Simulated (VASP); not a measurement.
Wanted: the native input for a VASP 6.6.1 run.

- Task: single point
- Functional: PBEsol
- Potentials or basis: VASP PAW PBE potentials, release 64 (Ra_sv, S)
- Cutoff: 520 eV
- k mesh: 8 × 8 × 8
- Occupations: gaussian, width 0.05 eV
- Spin: no spin polarisation
- Dipole correction: no
- Further INCAR settings: ALGO = Normal; EDIFF = 1e-06; NBANDS = 15

The structure of RaS lies in POSCAR:

```
RaS
1.0
    0.0000000000      3.3121737825      3.3121737825
    3.2632254015      0.0489483810      3.2632254015
    3.2632254015      3.2632254015      0.0489483810
Ra S
1 1
Direct
    0.5000000000      0.5000000000      0.5000000000
    0.0000000000      0.0000000000      0.0000000000
```

The input as run:

INCAR

```
SYSTEM = RaS
ALGO = Normal
EDIFF = 1E-6
ENCUT = 520
GGA = PS
ISIF = 2
ISMEAR = 0
LASPH = .TRUE.
LCHARG = .FALSE.
LREAL = .FALSE.
LWAVE = .FALSE.
NBANDS = 15
NELM = 100
PREC = Accurate
SIGMA = 0.05
```

KPOINTS

```
k-points
0
G
  8 8 8
  0 0 0
```

Potentials or basis: VASP PAW PBE potentials, release 64 (Ra_sv, S).

Run with:

```bash
$ cat potpaw_PBE.64/Ra_sv/POTCAR potpaw_PBE.64/S/POTCAR > POTCAR
$ mpirun -np 1 vasp_std > vasp.out
```

It gave:

```
Pressure               : 0.0 GPa
Band gap on the k mesh : 2.18 eV
```

Caveat: the PAW data sets were made with another functional, which shifts forces and pressure a little; spin-orbit coupling is left out, which moves the levels of the heavy elements.

Wall time 98 s on 1 thread of Intel(R) Xeon(R) Platinum 8375C CPU @ 2.90GHz (Ice Lake), on a shared host, peak memory 0.29 GiB.
